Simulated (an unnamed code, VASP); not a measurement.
**Two plane-wave programs on WSeS**

```
CELL_PARAMETERS angstrom
3.24277 0.00000 0.00000
-1.62139 2.80832 0.00000
0.00000 0.00000 25.98000
ATOMIC_POSITIONS crystal
S 0.66667 0.33333 0.29561
W 0.33333 0.66667 0.35439
Se 0.66667 0.33333 0.41954
```

Alike in both runs: task single point; functional PBEsol; k mesh 12 × 12 × 1; occupations gaussian, width 0.04 eV; no spin polarisation.

|  | VASP | unnamed code |
| --- | --- | --- |
| version | VASP 6.6.1 | unnamed code |
| potentials or method | VASP PAW PBE potentials, release 64 (S, W_sv, Se), cutoff 400 eV | scalar-relativistic, plane waves, PAW |
| valence electrons in the cell | 26 | 36 |

VASP gave:

- gap on the k mesh at the Fermi level (eV): 1.69
- least direct gap on the mesh (eV): 1.69
- rms of the force components (eV/Å): 0.060

Task: Which values does the unnamed code return?

Result: gap on the k mesh at the Fermi level (eV): 1.69; least direct gap on the mesh (eV): 1.69; rms of the force components (eV/Å): 0.053.

VASP's potentials were made for PBE, not for PBEsol, and the unnamed code warns of the same on its side. Atom by atom the forces differ by 0.025 eV/Å (rms over components). With one functional, cell and mesh, what is left measures potentials, basis and numerics. VASP's potentials hold 26 valence electrons a cell and the unnamed code's 36, so a difference there can come from the potentials and not from the codes. The unnamed code's warnings: xc potential rough in thin density.

Spin-orbit coupling is off throughout.

Time and hardware:

|  | VASP | unnamed code |
| --- | --- | --- |
| wall time | not given | 4.3 s |
| run on | 1 core | 2 threads |
| processor | Intel Xeon Platinum 8375C (Ice Lake) | Intel Xeon 6975P-C (Granite Rapids) |
| launch command | `mpirun -np 1 vasp_std > vasp.out` | `dft run input.yaml --threads 2 --pin off --max-ram 5120MiB --backend cpu --events-out ev --progress --plain --runs-dir out` |

Each time is that of a single run on a shared host, so it is rough. A run may also have computed things that aren't shown. The unnamed code was a development build.
